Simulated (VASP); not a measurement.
# Ga3H (Pm-3m) in VASP: single point with r2SCAN

Aim: the single point of Ga3H with r2SCAN.

Everything below comes from runs of VASP 6.6.1. Logs are shortened: lines on timing, memory, paths and dates and some standing lists are left out, and cuts for length are marked.

## (1) The cell of the first run

It takes space group Pm-3m (No. 221, cubic). Conventional cell: a = 3.817 Å, b = 3.817 Å, c = 3.817 Å, α = 90.00°, β = 90.00°, γ = 90.00°. Within 3.6 Å of Ga (site symmetry 4/mmm) lie 8 Ga at 2.70 Å and 4 H at 2.70 Å. H (site symmetry m-3m) has 12 Ga at 2.70 Å within 3.6 Å.

## (2) Single point, r2SCAN

The input, POSCAR:

```
Ga3H
1.0
    3.8171330000      0.0000000000      0.0000000000
    0.0000000000      3.8171330000      0.0000000000
    0.0000000000      0.0000000000      3.8171330000
Ga H
3 1
Direct
    0.0000000000      0.5000000000      0.5000000000
    0.5000000000      0.0000000000      0.5000000000
    0.5000000000      0.5000000000      0.0000000000
    0.0000000000      0.0000000000      0.0000000000
```

The input, INCAR.step1:

```
ALGO     = Normal         # electronic algorithm
EDIFF    = 1E-5           # SCF threshold, eV
ENCUT    = 550            # plane-wave cutoff, eV
GGA      = PE             # functional
GGA_COMPAT= False        
ISMEAR   = 1              # smearing method
LASPH    = True           # aspherical terms in the spheres
LCHARG   = False          # write CHGCAR
LREAL    = False          # projectors in reciprocal space
LWAVE    = True           # write WAVECAR
NBANDS   = 28             # bands
NELM     = 120            # most SCF steps
PREC     = Accurate       # precision mode
SIGMA    = 0.0116         # smearing width, eV
```

The input, INCAR.step2:

```
ALGO     = Normal         # electronic algorithm
EDIFF    = 1E-6           # SCF threshold, eV
ENCUT    = 550            # plane-wave cutoff, eV
GGA_COMPAT= False        
ISIF     = 2              # what is computed and relaxed
ISMEAR   = 1              # smearing method
ISTART   = 1            
LASPH    = True           # aspherical terms in the spheres
LCHARG   = True           # write CHGCAR
LELF     = True           # ELF
LMIXTAU  = True         
LREAL    = False          # projectors in reciprocal space
LVHAR    = True         
LWAVE    = False          # write WAVECAR
METAGGA  = R2SCAN         # meta-GGA
NBANDS   = 28             # bands
NELM     = 120            # most SCF steps
PREC     = Accurate       # precision mode
SIGMA    = 0.0116         # smearing width, eV
```

The input, KPOINTS:

```
k-points
0
Gamma
  7 7 7
```

Potentials or basis: VASP PAW PBE potentials, release 64 (Ga_d, H).

The run is started by

```
> cat potpaw_PBE.64/Ga_d/POTCAR potpaw_PBE.64/H/POTCAR > POTCAR
> cp INCAR.step1 INCAR
> mpirun -np 1 vasp_std > vasp.out
> cp INCAR.step2 INCAR
> mpirun -np 1 vasp_std > vasp.out
```

OUTCAR:

```text
EDIFF = 1E-6
   ENCUT = 550
   ISIF = 2
   ISMEAR = 1
   ISTART = 1
   LASPH = True
   LREAL = False
   METAGGA = R2SCAN
   NELM = 120
   PREC = Accurate

 ion  position               nearest neighbor table
   1  0.000  0.500  0.500-   2 2.70   3 2.70   3 2.70   2 2.70   2 2.70   3 2.70   3 2.70   2 2.70

   2  0.500  0.000  0.500-   1 2.70   3 2.70   3 2.70   1 2.70   3 2.70   3 2.70   1 2.70   1 2.70

   3  0.500  0.500  0.000-   1 2.70   2 2.70   1 2.70   2 2.70   2 2.70   2 2.70   1 2.70   1 2.70

   4  0.000  0.000  0.000-

  LATTYP: Found a simple cubic cell.
 ALAT       =     3.8171330000

  Lattice vectors:

 A1 = (   3.8171330000,   0.0000000000,   0.0000000000)
 A2 = (   0.0000000000,   3.8171330000,   0.0000000000)
 A3 = (   0.0000000000,   0.0000000000,   3.8171330000)

Analysis of symmetry for initial positions (statically):
=====================================================================
 Subroutine PRICEL returns:
 Original cell was already a primitive cell.

 Routine SETGRP: Setting up the symmetry group for a
 simple cubic supercell.

 Subroutine GETGRP returns: Found 48 space group operations
 (whereof 48 operations were pure point group operations)
 out of a pool of 48 trial point group operations.

The static configuration has the point symmetry O_h .

Analysis of symmetry for dynamics (positions and initial velocities):
=====================================================================
 Subroutine PRICEL returns:
 Original cell was already a primitive cell.

 Routine SETGRP: Setting up the symmetry group for a
 simple cubic supercell.

 Subroutine GETGRP returns: Found 48 space group operations
 (whereof 48 operations were pure point group operations)
 out of a pool of 48 trial point group operations.

The dynamic configuration has the point symmetry O_h .

 Subroutine INISYM returns: Found 48 space group operations
 (whereof 48 operations are pure point group operations),
 and found     1 'primitive' translations

----------------------------------------------------------------------------------------

                                     Primitive cell

  volume of cell :      55.6176

  direct lattice vectors                    reciprocal lattice vectors
     3.817133000  0.000000000  0.000000000     0.261976724  0.000000000  0.000000000
     0.000000000  3.817133000  0.000000000     0.000000000  0.261976724  0.000000000
     0.000000000  0.000000000  3.817133000     0.000000000  0.000000000  0.261976724

  length of vectors
     3.817133000  3.817133000  3.817133000     0.261976724  0.261976724  0.261976724

  position of ions in fractional coordinates (direct lattice)
     0.000000000  0.500000000  0.500000000
     0.500000000  0.000000000  0.500000000
     0.500000000  0.500000000  0.000000000
     0.000000000  0.000000000  0.000000000

  ion indices of the primitive-cell ions
   primitive index   ion index
                 1           1
                 2           2
                 3           3
                 4           4

----------------------------------------------------------------------------------------

 KPOINTS: k-points

Automatic generation of k-mesh.
 Grid dimensions read from file:
 generate k-points for:    7    7    7

 Generating k-lattice:

  Cartesian coordinates                     Fractional coordinates (reciprocal lattice)
     0.037425246  0.000000000  0.000000000     0.142857143  0.000000000  0.000000000
     0.000000000  0.037425246  0.000000000     0.000000000  0.142857143  0.000000000
     0.000000000  0.000000000  0.037425246     0.000000000  0.000000000  0.142857143

  Length of vectors
     0.037425246  0.037425246  0.037425246

  Shift w.r.t. Gamma in fractional coordinates (k-lattice)
     0.000000000  0.000000000  0.000000000

 Subroutine IBZKPT returns following result:
 ===========================================

 Found     20 irreducible k-points:

 Following reciprocal coordinates:
            Coordinates               Weight
  0.000000  0.000000  0.000000      1.000000
  0.142857  0.000000  0.000000      6.000000
  0.285714  0.000000  0.000000      6.000000
  0.428571  0.000000  0.000000      6.000000
  0.142857  0.142857  0.000000     12.000000
  0.285714  0.142857  0.000000     24.000000
[... 12 lines left out ...]
  0.428571  0.428571  0.285714     24.000000
  0.428571  0.428571  0.428571      8.000000
   k-points           NKPTS =     20   k-points in BZ     NKDIM =     20   number of bands    NBANDS=     28
   number of dos      NEDOS =    301   number of ions     NIONS =      4
   total plane-waves  NPLWV =  27000
   dimension x,y,z NGX =    30 NGY =   30 NGZ =   30
   dimension x,y,z NGXF=    60 NGYF=   60 NGZF=   60
   ions per type =               3   1
   NGX,Y,Z   is equivalent  to a cutoff of  13.07, 13.07, 13.07 a.u.
   NGXF,Y,Z  is equivalent  to a cutoff of  26.13, 26.13, 26.13 a.u.
 SYSTEM =  unknown system
   PREC   = accura    normal or accurate (medium, high low for compatibility)
   ISTART =      1    job   : 0-new  1-cont  2-samecut
   ICHARG =      0    charge: 1-file 2-atom 10-const
   ISPIN  =      1    spin polarized calculation?
   LNONCOLLINEAR =      F non collinear calculations
   LSORBIT =      F    spin-orbit coupling
   LASPH  =      T    aspherical Exc in radial PAW
   ENCUT  =  550.0 eV  40.42 Ry    6.36 a.u.   7.30  7.30  7.30*2*pi/ulx,y,z
   NELM   =    120;   NELMIN=  2; NELMDL=  0     # of ELM steps
   EDIFF  = 0.1E-05   stopping-criterion for ELM
   LREAL  =      F    real-space projection
   EDIFFG = 0.1E-04   stopping-criterion for IOM
   NSW    =      0    number of steps for IOM
   IBRION =     -1    ionic relax: 0-MD 1-quasi-New 2-CG
   NFREE  =      0    steps in history (QN), initial steepest desc. (CG)
   ISIF   =      2    stress and relaxation
   ISYM   =      2    0-nonsym 1-usesym 2-fastsym
   POTIM  = 0.5000    time-step for ionic-motion
   TEBEG  =    0.0;   TEEND  =   0.0 temperature during run
   PSTRESS=    0.0 pullay stress
   NELECT =      40.0000    total number of electrons
   NUPDOWN=      -1.0000    fix difference up-down
   EMIN   =  10.00;   EMAX   =-10.00  energy-range for DOS
   EFERMI =   0.00;   METHOD = LEGACY
   ISMEAR =     1;   SIGMA  =   0.01  broadening in eV -4-tet -1-fermi 0-gaus
   EFERMI_NEDOS =   21; number of points for ismear=-14 and -15
   IALGO  =     38    algorithm
   IMIX   =      4    mixing-type and parameters
     AMIX     =   0.40;   BMIX     =  1.00
     AMIX_MAG =   1.60;   BMIX_MAG =  1.00
  volume/ion in A,a.u.               =      13.90        93.83
  Fermi-wavevector in a.u.,A,eV,Ry     =   1.466755  2.771765 29.271163  2.151370
  Thomas-Fermi vector in A             =   2.582454
   LORBIT       =      0    0 simple, 1 ext, 2 COOP (PROOUT), +10 PAW based schemes
   METAGGA = R2SCAN    functional components
   LHFCALC =     F    Hartree Fock is set to
   AEXX    =    0.0000 exact exchange contribution
   IVDW    =     0    specifies the selected vdW correction
   LEPSILON=     F    determine dielectric tensor
   LRPA    =     F    only Hartree local field effects (RPA)
 non-spin polarized calculation
 Methfessel and Paxton  Order N= 1 SIGMA  =   0.01
  energy-cutoff  :      550.00
  volume of cell :       55.62
 maximum number of plane-waves:      1647
 NGX is ok and might be reduce to    30

 number of electron      40.0000049 magnetization

 Free energy of the ion-electron system (eV)
  ---------------------------------------------------
  ext. energy  EPLUGINS =         0.00000000
  ---------------------------------------------------
  free energy    TOTEN  =       -35.73884184 eV

  energy without entropy =      -35.73887094  energy(sigma->0) =      -35.73885154

 E-fermi :   5.7079     XC(G=0): -12.4388

 val. band max:        5.6979973755   @ k =   0.4286   0.0000   0.0000
 cond. band min:       5.7354044954   @ k =   0.2857   0.2857   0.0000
 fundamental gap:      0.0374071199
 Fermi energy:         5.7078706171

 k-point     1 :       0.0000    0.0000    0.0000
  band No.  band energies     occupation
      1     -10.2095      2.00000
      2     -10.1493      2.00000
      3     -10.1493      2.00000
      4     -10.1493      2.00000
      5      -9.9789      2.00000
      6      -9.9789      2.00000
[... 20 lines left out ...]
     27      15.8461      0.00000
     28      15.8461      0.00000

 k-point     2 :       0.1429    0.0000    0.0000
  band No.  band energies     occupation
      1     -10.1777      2.00000
      2     -10.1422      2.00000
      3     -10.1198      2.00000
      4     -10.1198      2.00000
      5      -9.9725      2.00000
      6      -9.9548      2.00000
[... 20 lines left out ...]
     27      15.2361      0.00000
     28      15.2361      0.00000

 k-point     3 :       0.2857    0.0000    0.0000
  band No.  band energies     occupation
      1     -10.1255      2.00000
      2     -10.0966      2.00000
      3     -10.0356      2.00000
      4     -10.0356      2.00000
      5      -9.9573      2.00000
      6      -9.8918      2.00000
[... 20 lines left out ...]
     27      15.5828      0.00000
     28      15.5828      0.00000

 k-point     4 :       0.4286    0.0000    0.0000
  band No.  band energies     occupation
      1     -10.1110      2.00000
      2     -10.0166      2.00000
      3      -9.9358      2.00000
      4      -9.9131      2.00000
      5      -9.9131      2.00000
      6      -9.8215      2.00000
[... 20 lines left out ...]
     27      16.2184      0.00000
     28      16.2184      0.00000

 k-point     5 :       0.1429    0.1429    0.0000
  band No.  band energies     occupation
      1     -10.1524      2.00000
      2     -10.1255      2.00000
      3     -10.1005      2.00000
      4     -10.0926      2.00000
      5      -9.9572      2.00000
      6      -9.9377      2.00000
[... 20 lines left out ...]
     27      13.9136      0.00000
     28      15.6937      0.00000

 k-point     6 :       0.2857    0.1429    0.0000
  band No.  band energies     occupation
      1     -10.1035      2.00000
      2     -10.0847      2.00000
      3     -10.0227      2.00000
      4     -10.0167      2.00000
      5      -9.9381      2.00000
      6      -9.8750      2.00000
[... 339 lines left out ...]
      5      -9.8543      2.00000
      6      -9.8543      2.00000
[... 20 lines left out ...]
     27      16.4953      0.00000
     28      17.8824      0.00000

 k-point    18 :       0.4286    0.2857    0.2857
  band No.  band energies     occupation
      1     -10.0655      2.00000
      2      -9.9841      2.00000
      3      -9.9586      2.00000
      4      -9.9332      2.00000
      5      -9.9112      2.00000
      6      -9.8885      2.00000
[... 20 lines left out ...]
     27      16.4143      0.00000
     28      17.9509      0.00000

 k-point    19 :       0.4286    0.4286    0.2857
  band No.  band energies     occupation
      1     -10.0494      2.00000
      2     -10.0005      2.00000
      3      -9.9936      2.00000
      4      -9.9651      2.00000
      5      -9.9240      2.00000
      6      -9.9044      2.00000
[... 20 lines left out ...]
     27      18.0689      0.00000
     28      18.0720      0.00000

 k-point    20 :       0.4286    0.4286    0.4286
  band No.  band energies     occupation
      1     -10.0634      2.00000
      2     -10.0368      2.00000
      3     -10.0368      2.00000
      4     -10.0053      2.00000
      5      -9.9239      2.00000
      6      -9.9239      2.00000
[... 20 lines left out ...]
     27      19.8031      0.00000
     28      20.1715      0.00000

------------------------ aborting loop because EDIFF is reached ----------------------------------------

  FORCE on cell =-STRESS in cart. coord.  units (eV):
  Direction    XX          YY          ZZ          XY          YZ          ZX
  --------------------------------------------------------------------------------------
  -------------------------------------------------------------------------------------
  Total        1.7809546      1.7809546      1.7809546      0.0000000     -0.0000000      0.0000000
  in kB       51.3040393     51.3040393     51.3040393      0.0000000     -0.0000000      0.0000000
  external PRESSURE =      51.3040393 kB  Pullay stress =       0.0000000 kB

 VOLUME and BASIS-vectors are now :
 -----------------------------------------------------------------------------
  energy-cutoff  :      550.00
  volume of cell :       55.62
      direct lattice vectors                 reciprocal lattice vectors
     3.817133000  0.000000000  0.000000000     0.261976724  0.000000000  0.000000000
     0.000000000  3.817133000  0.000000000     0.000000000  0.261976724  0.000000000
     0.000000000  0.000000000  3.817133000     0.000000000  0.000000000  0.261976724

 POSITION                                       TOTAL-FORCE (eV/Angst)
 -----------------------------------------------------------------------------------
      0.00000      1.90857      1.90857         0.000000      0.000000      0.000000
      1.90857      0.00000      1.90857         0.000000      0.000000      0.000000
      1.90857      1.90857      0.00000         0.000000      0.000000      0.000000
      0.00000      0.00000      0.00000         0.000000      0.000000      0.000000
 -----------------------------------------------------------------------------------
    total drift:                                0.000000      0.000000     -0.000000

  FREE ENERGIE OF THE ION-ELECTRON SYSTEM (eV)
  ---------------------------------------------------
  free  energy   TOTEN  =       -35.7388418372 eV

  energy  without entropy=      -35.7388709418  energy(sigma->0) =      -35.73885154
```

Wall time 1.8 min (1 thread of AMD EPYC 7R13, shared host); peak memory 0.18 GiB.

Results:

| Quantity | Value |
| --- | --- |
| Free energy | -35.7388 eV |
| Pressure | 5.1 GPa |
| Band gap on the k mesh | zero (bands 20 and 21 overlap by 4.53 eV) |

Caveat: the cell stands under pressure; the PAW data sets were made with another functional, which shifts forces and pressure a little.

The gap in the log of VASP goes by the Fermi energy; the results here count the filled bands.